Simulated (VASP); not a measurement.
Crystal: CsH6.

```
Cs H
1.0
     5.43499    0.00000    0.00000
    -2.71750    4.70684    0.00000
     0.00000    0.00000    7.62072
Cs H
1 6
Direct
  0.00000 0.00000 0.00000
  0.28881 0.92023 0.50000
  0.07977 0.36857 0.50000
  0.63143 0.71119 0.50000
  0.92023 0.28881 0.50000
  0.36857 0.07977 0.50000
  0.71119 0.63143 0.50000
```

The cell was generated, and may not be a known phase.

```yaml
Program: VASP 6.6.1
Task: relaxation of cell and atoms
Functional: PBE
Potentials_or_basis: VASP PAW PBE potentials, release 64 (Cs_sv, H)
Cutoff: 600 eV
k_mesh: 12 × 12 × 6
Occupations: gaussian, width 0.1 eV
Spin: no spin polarisation
```

At the start: pressure 0.2 GPa; volume 27.85 Å³/atom.

Q: How do energy, volume and symmetry change on relaxing?

A: Over 26 steps the energy falls by 4.2 meV/atom and the volume is 32.39 Å³/atom (+16.3 %); space group P-62m (No. 189, to 0.1 Å) before and after.

Step by step:
```csv
step,energy change (eV),largest force (eV/Å),pressure (GPa),volume (Å³)
1,0.0000,0.0087,0.16,194.95
2,-0.0013,0.0073,0.16,195.72
3,-0.0050,0.0558,0.17,198.05
4,-0.0108,0.1549,0.20,202.73
5,-0.0162,0.3617,0.26,212.22
6,-0.0165,0.3568,0.25,212.38
7,-0.0172,0.3420,0.24,212.83
8,-0.0187,0.3126,0.22,213.75
9,-0.0213,0.2541,0.18,215.59
10,-0.0252,0.1390,0.10,219.28
11,-0.0281,0.0842,-0.06,226.76
12,-0.0281,0.0757,-0.05,226.46
13,-0.0283,0.0681,-0.05,227.25
14,-0.0288,0.0452,-0.05,229.62
15,-0.0290,0.0015,-0.04,234.39
16,-0.0291,0.0126,-0.04,232.97
17,-0.0291,0.0015,-0.04,232.58
18,-0.0292,0.0198,-0.02,232.07
19,-0.0292,0.0131,-0.03,231.69
20,-0.0294,0.0070,-0.03,230.53
21,-0.0295,0.0464,-0.04,228.22
22,-0.0295,0.0358,-0.04,228.84
23,-0.0295,0.0307,-0.03,228.55
24,-0.0296,0.0154,-0.02,227.69
25,-0.0296,0.0155,0.01,225.99
26,-0.0296,0.0025,0.00,226.71
```

Final structure:
```
CELL_PARAMETERS angstrom
5.51976 0.00000 0.00000
-2.75988 4.78025 0.00000
0.00000 0.00000 8.59216
ATOMIC_POSITIONS crystal
Cs 0.00000 0.00000 0.00000
H 0.28948 0.92152 0.50000
H 0.07848 0.36796 0.50000
H 0.63204 0.71052 0.50000
H 0.92152 0.28948 0.50000
H 0.36796 0.07848 0.50000
H 0.71052 0.63204 0.50000
```

Caveat: the volume moved by over 15 % at a fixed basis, so the end points are rough; an odd number of electrons without spin polarisation forces a metal; a magnetic or distorted state may lie lower.

Timing: the PBE cell relaxation behind this (7 atoms in its input) took 31 min (wall time) on one MPI rank of Intel Xeon 6975P-C (Granite Rapids). Command: `mpirun -np 1 vasp_std > vasp.out`. The host was shared with other jobs, which can slow a run.
